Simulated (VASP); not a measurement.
# ZrSi7 (P-43m) in VASP: single point with PBEsol

Aim: the single point of ZrSi7 with PBEsol.

Everything below comes from runs of VASP 6.6.1. Logs are shortened: lines on timing, memory, paths and dates and some standing lists are left out, and cuts for length are marked.

## Step 1: The cell of the first run

Symmetry: P-43m, No. 215, cubic system. The conventional cell has a = 5.733 Å, b = 5.733 Å, c = 5.733 Å, α = 90.00°, β = 90.00°, γ = 90.00°. Zr (site symmetry -43m) has 4 Si at 2.51 Å within 3.3 Å. Si (site symmetry 3m) has 3 Si at 2.47 Å and 1 Zr at 2.51 Å within 3.3 Å. Within 3.3 Å of Si (site symmetry -42m) lie 4 Si at 2.47 Å.

## Step 2: Single point, PBEsol

The input, INCAR:

```
PREC = Accurate ; ENCUT = 500
EDIFF = 1E-6 ; ISMEAR = 0
SIGMA = 0.1 ; LREAL = F
LASPH = T ; NELM = 120
ALGO = Normal ; ISIF = 2
LWAVE = F ; LCHARG = F
GGA = PS ; NBANDS = 30
GGA_COMPAT = F
```

The input, KPOINTS:

```
regular mesh
0
Gamma
  4 4 4
```

The input, POSCAR:

```
ZrSi7
1.0
    5.7334857981      0.0000000000      0.0000000000
    0.0000000000      5.7334857981      0.0000000000
    0.0000000000      0.0000000000      5.7334857981
Zr Si
1 7
Direct
    0.0000000000      0.0000000000      0.0000000000
    0.2526152100      0.2526152100      0.2526152100
    0.0000000000      0.5000000000      0.5000000000
    0.5000000000      0.5000000000      0.0000000000
    0.5000000000      0.0000000000      0.5000000000
    0.7473847900      0.2526152100      0.7473847900
    0.7473847900      0.7473847900      0.2526152100
    0.2526152100      0.7473847900      0.7473847900
```

Potentials or basis: VASP PAW PBE potentials, release 64 (Zr_sv, Si).

Launch:

```bash
$ cat potpaw_PBE.64/Zr_sv/POTCAR potpaw_PBE.64/Si/POTCAR > POTCAR
$ mpirun -np 1 vasp_std > vasp.out
```

OUTCAR:

```text
PREC = Accurate
   ENCUT = 500
   EDIFF = 1E-6
   ISMEAR = 0
   LREAL = F
   LASPH = T
   NELM = 120
   ISIF = 2
   GGA = PS

 ion  position               nearest neighbor table
   1  0.000  0.000  0.000-   2 2.51   6 2.51   7 2.51   8 2.51
   2  0.253  0.253  0.253-   3 2.47   4 2.47   5 2.47   1 2.51
   3  0.000  0.500  0.500-   2 2.47   6 2.47   7 2.47   8 2.47
   4  0.500  0.500  0.000-   2 2.47   6 2.47   7 2.47   8 2.47
   5  0.500  0.000  0.500-   2 2.47   6 2.47   7 2.47   8 2.47
   6  0.747  0.253  0.747-   3 2.47   4 2.47   5 2.47   1 2.51
   7  0.747  0.747  0.253-   3 2.47   4 2.47   5 2.47   1 2.51
   8  0.253  0.747  0.747-   3 2.47   4 2.47   5 2.47   1 2.51

  LATTYP: Found a simple cubic cell.
 ALAT       =     5.7334857981

  Lattice vectors:

 A1 = (   5.7334857981,   0.0000000000,   0.0000000000)
 A2 = (   0.0000000000,   5.7334857981,   0.0000000000)
 A3 = (   0.0000000000,   0.0000000000,   5.7334857981)

Analysis of symmetry for initial positions (statically):
=====================================================================
 Subroutine PRICEL returns:
 Original cell was already a primitive cell.

 Routine SETGRP: Setting up the symmetry group for a
 simple cubic supercell.

 Subroutine GETGRP returns: Found 24 space group operations
 (whereof 24 operations were pure point group operations)
 out of a pool of 48 trial point group operations.

The static configuration has the point symmetry T_d .

Analysis of symmetry for dynamics (positions and initial velocities):
=====================================================================
 Subroutine PRICEL returns:
 Original cell was already a primitive cell.

 Routine SETGRP: Setting up the symmetry group for a
 simple cubic supercell.

 Subroutine GETGRP returns: Found 24 space group operations
 (whereof 24 operations were pure point group operations)
 out of a pool of 48 trial point group operations.

The dynamic configuration has the point symmetry T_d .

 Subroutine INISYM returns: Found 24 space group operations
 (whereof 24 operations are pure point group operations),
 and found     1 'primitive' translations

----------------------------------------------------------------------------------------

                                     Primitive cell

  volume of cell :     188.4761

  direct lattice vectors                    reciprocal lattice vectors
[... 90 lines left out ...]
   ISIF   =      2    stress and relaxation
   ISYM   =      2    0-nonsym 1-usesym 2-fastsym
   POTIM  = 0.5000    time-step for ionic-motion
   TEBEG  =    0.0;   TEEND  =   0.0 temperature during run
   PSTRESS=    0.0 pullay stress
   NELECT =      40.0000    total number of electrons
   NUPDOWN=      -1.0000    fix difference up-down
   EMIN   =  10.00;   EMAX   =-10.00  energy-range for DOS
   EFERMI =   0.00;   METHOD = LEGACY
   ISMEAR =     0;   SIGMA  =   0.10  broadening in eV -4-tet -1-fermi 0-gaus
   EFERMI_NEDOS =   21; number of points for ismear=-14 and -15
   IALGO  =     38    algorithm
   IMIX   =      4    mixing-type and parameters
     AMIX     =   0.40;   BMIX     =  1.00
     AMIX_MAG =   1.60;   BMIX_MAG =  1.00
  volume/ion in A,a.u.               =      23.56       158.99
  Fermi-wavevector in a.u.,A,eV,Ry     =   0.976509  1.845334 12.974095  0.953569
  Thomas-Fermi vector in A             =   2.107133
   LORBIT       =      0    0 simple, 1 ext, 2 COOP (PROOUT), +10 PAW based schemes
   GGA     = PS    functional components
   LHFCALC =     F    Hartree Fock is set to
   AEXX    =    0.0000 exact exchange contribution
   IVDW    =     0    specifies the selected vdW correction
   LEPSILON=     F    determine dielectric tensor
   LRPA    =     F    only Hartree local field effects (RPA)
 non-spin polarized calculation
 Gauss-broadening in eV      SIGMA  =   0.10
  energy-cutoff  :      500.00
  volume of cell :      188.48
 maximum number of plane-waves:      4828
 NGX is ok and might be reduce to    42

 number of electron      40.0000000 magnetization

 Free energy of the ion-electron system (eV)
  ---------------------------------------------------
  ext. energy  EPLUGINS =         0.00000000
  ---------------------------------------------------
  free energy    TOTEN  =       -46.19508413 eV

  energy without entropy =      -46.18323107  energy(sigma->0) =      -46.18915760

 E-fermi :   4.4270     XC(G=0):  -9.1970

 val. band max:        4.3534740484   @ k =   0.5000   0.5000   0.0000
 cond. band min:       4.5209037423   @ k =   0.2500   0.0000   0.0000
 fundamental gap:      0.1674296938
 Fermi energy:         4.4269597870

 k-point     1 :       0.0000    0.0000    0.0000
  band No.  band energies     occupation
      1     -43.7052      2.00000
      2     -21.8720      2.00000
      3     -21.8720      2.00000
      4     -21.8720      2.00000
      5      -5.9120      2.00000
      6      -2.7204      2.00000
[... 319 lines left out ...]
     29       8.6966      0.00000
     30       8.6966      0.00000

------------------------ aborting loop because EDIFF is reached ----------------------------------------

  FORCE on cell =-STRESS in cart. coord.  units (eV):
  Direction    XX          YY          ZZ          XY          YZ          ZX
  --------------------------------------------------------------------------------------
  -------------------------------------------------------------------------------------
  Total       -3.5367320     -3.5367320     -3.5367320     -0.0000000     -0.0000000     -0.0000000
  in kB      -30.0646747    -30.0646747    -30.0646747     -0.0000000     -0.0000000     -0.0000000
  external PRESSURE =     -30.0646747 kB  Pullay stress =       0.0000000 kB

 VOLUME and BASIS-vectors are now :
 -----------------------------------------------------------------------------
  energy-cutoff  :      500.00
  volume of cell :      188.48
      direct lattice vectors                 reciprocal lattice vectors
     5.733485798  0.000000000  0.000000000     0.174413967  0.000000000  0.000000000
     0.000000000  5.733485798  0.000000000     0.000000000  0.174413967  0.000000000
     0.000000000  0.000000000  5.733485798     0.000000000  0.000000000  0.174413967

 POSITION                                       TOTAL-FORCE (eV/Angst)
 -----------------------------------------------------------------------------------
      0.00000      0.00000      0.00000        -0.000000     -0.000000     -0.000000
      1.44837      1.44837      1.44837         1.078844      1.078844      1.078844
      0.00000      2.86674      2.86674         0.000000     -0.000000     -0.000000
      2.86674      2.86674      0.00000        -0.000000     -0.000000      0.000000
      2.86674      0.00000      2.86674         0.000000     -0.000000     -0.000000
      4.28512      1.44837      4.28512        -1.078844      1.078844     -1.078844
      4.28512      4.28512      1.44837        -1.078844     -1.078844      1.078844
      1.44837      4.28512      4.28512         1.078844     -1.078844     -1.078844
 -----------------------------------------------------------------------------------
    total drift:                               -0.000000     -0.000000     -0.000000

  FREE ENERGIE OF THE ION-ELECTRON SYSTEM (eV)
  ---------------------------------------------------
  free  energy   TOTEN  =       -46.1950841340 eV

  energy  without entropy=      -46.1832310736  energy(sigma->0) =      -46.18915760
```

It took 36 s on 1 thread of Intel Xeon 8481C, shared host; peak memory 0.27 GiB.

Results:

```yaml
Free_energy: -46.1951 eV
Pressure: -3.0 GPa
Largest_force: 1.869 eV/Å
Band_gap_on_the_k_mesh: zero (bands 20 and 21 overlap by 0.11 eV)
```

Forces in eV/Å, atoms in the order of the input:
```
Zr   0.000  0.000  0.000
Si   1.079  1.079  1.079
Si   0.000  0.000  0.000
Si   0.000  0.000  0.000
Si   0.000  0.000  0.000
Si  -1.079  1.079 -1.079
Si  -1.079 -1.079  1.079
Si   1.079 -1.079 -1.079
```

Caveat: the cell stands under tension; the PAW data sets were made with another functional, which shifts forces and pressure a little.

The gap in the log of VASP goes by the Fermi energy; the results here count the filled bands.